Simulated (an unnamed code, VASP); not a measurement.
One calculation of Sn3Se, two programs

```
CELL_PARAMETERS angstrom
0.00000 3.70931 3.70931
3.72795 -0.01864 3.72795
3.72795 3.72795 -0.01864
ATOMIC_POSITIONS crystal
Sn 0.25000 0.25000 0.25000
Sn 0.75000 0.75000 0.75000
Sn 0.50000 0.50000 0.50000
Se 0.00000 0.00000 0.00000
```

Change from the starting cell: strain -0.0100 x Voigt [0, 0, 0, 1, 0, 0], atoms carried along.

Alike in both runs: task single point; functional PBE; k mesh 12 × 12 × 12; occupations gaussian, width 0.15 eV; no spin polarisation.

|  | VASP | unnamed code |
| --- | --- | --- |
| version | VASP 6.6.1 | unnamed code |
| potentials or method | VASP PAW PBE potentials, release 64 (Sn_d, Se) | scalar-relativistic, plane waves, PAW |
| plane-wave cutoff (eV) | 520 | 420 |
| valence electrons in the cell | 48 | 58 |

|  | VASP | unnamed code | unnamed code less VASP |
| --- | --- | --- | --- |
| gap on the k mesh at the Fermi level (eV) | none | none | - |
| pressure (GPa) | 0.1 | 0.1 | +0.01 |
| traceless stress, the component that is largest in VASP (GPa) | 0.10 | 0.10 | -0.001 |
| rms of the force components (eV/Å) | 0.009 | 0.009 | 0.0000 |

Atom by atom the forces differ by 0.000 eV/Å (rms over components). A gap of «none» marks a metal or a gap that the smearing closes. The functional is the same, so the differences come from potentials, cutoffs and numerics. VASP's potentials hold 48 valence electrons a cell and the unnamed code's 58, so a difference there can come from the potentials and not from the codes.

Cost of the runs:

- unnamed code: 92 s of wall time on 1 thread of an Intel Xeon at 2.7 GHz, started by `dft run input.yaml --threads 1 --pin off --max-ram 2560MiB --backend cpu --events-out ev --progress --plain --runs-dir out`.

Each time is that of a single run on a host shared with other jobs, which can slow it. A run may also have computed things that aren't shown. The unnamed code was a development build. These times show the scale of the cost.
